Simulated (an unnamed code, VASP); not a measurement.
# BaTiO3: VASP beside the unnamed code

```
Ba Ti O
1.0
     4.00600    0.00000    0.00000
     0.00000    4.00600    0.00000
     0.00000    0.00000    4.00600
Ba Ti O
1 1 3
Direct
  0.50000 0.50000 0.50000
  0.00000 0.00000 0.00000
  0.50000 0.00000 0.00000
  0.00000 0.50000 0.00000
  0.00000 0.00000 0.50000
```

Alike in both runs: task electric field gradients; functional PBE; k mesh 8 × 8 × 8; occupations fermi-dirac, width 0.02 eV; no spin polarisation.

```csv
,VASP,unnamed code
version,VASP 6.6.1,unnamed code
potentials or method,"VASP PAW PBE potentials, release 64 (Ba_sv, Ti_sv, O_h)","plane-wave PAW, scalar-relativistic"
plane-wave cutoff (eV),1000,420
valence electrons in the cell,40,40
```

|  | VASP | unnamed code | unnamed code less VASP |
| --- | --- | --- | --- |
| gap on the k mesh at the Fermi level (eV) | 1.74 | 1.81 | +0.061 |
| size of Vzz on the site where it differs most (V/Å²) | 25.2 | 26.0 | +0.78 |

The functional is the same, so the differences come from potentials, cutoffs and numerics.

Spin-orbit coupling is off throughout.

Time and hardware:

- unnamed code: 8.1 s of wall time on 1 thread of an Arm Neoverse V1, started by `dft run input.yaml --threads 1 --pin off --max-ram 3072MiB --backend cpu --events-out ev --progress --plain --runs-dir out`.

Each time is that of a single run on a host shared with other jobs, which can slow it. A time includes anything else that the run computed. The unnamed code was a development build.
